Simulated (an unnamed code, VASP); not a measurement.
## One calculation of Ba2SeO, two programs

Contents of INCAR:

```
  PREC = Accurate
  ENCUT = 520
  EDIFF = 1E-7
  ISMEAR = 0
  SIGMA = 0.01
  LREAL = False
  LASPH = True
  NELM = 100
  ALGO = Normal
  ISIF = 2
  LWAVE = False
  LCHARG = False
  GGA = PE
  NBANDS = 24
```

Contents of KPOINTS:

```
Automatic mesh
0
Gamma
  6 6 6
```

POSCAR

```
Ba2SeO
1.0
    2.0970995020      1.2107609620      7.0101091108
   -2.0970995020      1.2107609620      7.0101091108
    0.0000000000     -2.4215219240      7.0101091108
O Se Ba
1 1 2
Direct
    1.0000000000      0.0000000000      0.0000000000
    0.5000000000      0.5000000000      0.5000000000
    0.2630828632      0.2630828632      0.2630828632
    0.7369171368      0.7369171368      0.7369171368
```

Input for the unnamed code:

```yaml
crystal:
  lattice:
    - [2.097099502, 1.210760962, 7.0101091108]
    - [-2.097099502, 1.210760962, 7.0101091108]
    - [0.0, -2.421521924, 7.0101091108]
  atoms:
    - { symbol: O, position: [1.0, 0.0, 0.0] }
    - { symbol: Se, position: [0.5, 0.5, 0.5] }
    - { symbol: Ba, position: [0.2630828632, 0.2630828632, 0.2630828632] }
    - { symbol: Ba, position: [0.7369171368, 0.7369171368, 0.7369171368] }
kpoints:
  mp_grid: { grid: [6, 6, 6] }
hamiltonian:
  xc: pbe
scf:
  occupations: { method: fixed }
  n_extra_bands: 5
output:
  forces: true
  stress: true
  eigenvalues: true
```

Alike in both runs: task single point; functional PBE; k mesh 6 × 6 × 6; no spin polarisation.

```csv
,VASP,unnamed code
version,VASP 6.6.1,unnamed code
potentials or method,"VASP PAW PBE potentials, release 64 (O, Se, Ba_sv)","plane waves, PAW"
plane-wave cutoff (eV),520,420
occupations,"gaussian, width 0.01 eV",fixed
valence electrons in the cell,32,42
```

VASP gave:

- gap on the k mesh at the Fermi level (eV): 1.59
- pressure (GPa): 4.5
- traceless stress, the component that is largest in VASP (GPa): 0.15
- rms of the force components (eV/Å): 0.053

Question: Which values does the unnamed code return?

Answer: gap on the k mesh at the Fermi level (eV): 1.71; pressure (GPa): 3.4; traceless stress, the component that is largest in VASP (GPa): 0.14; rms of the force components (eV/Å): 0.065.

Atom by atom the forces differ by 0.012 eV/Å (rms over components). VASP's potentials hold 32 valence electrons a cell and the unnamed code's 42, so a difference there can come from the potentials and not from the codes.

Neither program's run includes spin-orbit coupling.

Time and hardware:

|  | unnamed code | VASP |
| --- | --- | --- |
| wall time | 3 s | not given |
| run on | 2 threads | 1 core |
| processor | Arm Neoverse V1 | Intel Xeon Platinum 8259CL (Skylake/Cascade Lake) |
| launch command | `dft run input.yaml --threads 2 --pin off --max-ram 2764MiB --backend cpu --events-out ev --progress --plain --runs-dir out` | `mpirun -np 1 vasp_std > vasp.out` |

Each time is that of a single run on a shared host, so it is rough. A time includes anything else that the run computed. The unnamed code was a development build. These times show the scale of the cost.
